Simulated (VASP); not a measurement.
Here is a VASP 6.6.1 calculation.

Contents of INCAR:

```
PREC = Accurate ; ENCUT = 520
EDIFF = 1E-6 ; ISMEAR = 0
SIGMA = 0.05 ; LREAL = F
LASPH = T ; NELM = 150
ALGO = Normal ; ISIF = 2
LWAVE = F ; LCHARG = F
ISPIN = 2 ; MAGMOM = 2.24 -2.24 0 0
LORBIT = 11 ; LMAXMIX = 4
GGA = PE ; NBANDS = 27
KPAR = 4
```

KPOINTS

```
regular mesh
0
Gamma
  12 12 6
```

File POSCAR:

```
CoO
1.0
    0.0103427173      2.2800918624      2.2325349575
    4.3995757155      2.2960498320      2.2367370710
    4.4056068164      4.5634353847      0.0169084231
Co O
2 2
Direct
   -0.0206678475      0.0127974131      0.0030927247
   -0.0305516183      0.0755063167      0.4233343510
    0.2370394658      0.2563839759      0.0120208326
    0.3141800001      0.1553122942      0.5615520917
```

Potentials or basis: VASP PAW PBE potentials, release 64 (Co, O).

The run is started by

```sh
$ cat potpaw_PBE.64/Co/POTCAR potpaw_PBE.64/O/POTCAR > POTCAR
$ mpirun -np 4 vasp_std > vasp.out
```

**Question.** Estimate the net moment.

**Answer.** -0.04 μB per cell.

**Question.** Estimate the largest force.

**Answer.** 4.667 eV/Å.

Stress tensor (GPa, compression positive):
```
 11.02   4.71 -17.46
  4.71   5.29  -2.55
-17.46  -2.55  15.43
```

Caveat: the cell differs from its parent crystal (atoms moved at random and the cell strained at random); the stress differs along the axes, from 5 to 15 GPa; forces of over 1 eV/Å act on the atoms, so gaps and moduli don't describe the material at rest.

Time and hardware: the PBE single point behind this (4 atoms in its input) needed 6.6 min of wall time on 4 MPI ranks of Intel Xeon Platinum 8259CL (Skylake/Cascade Lake). The host was shared, so the time is rough.
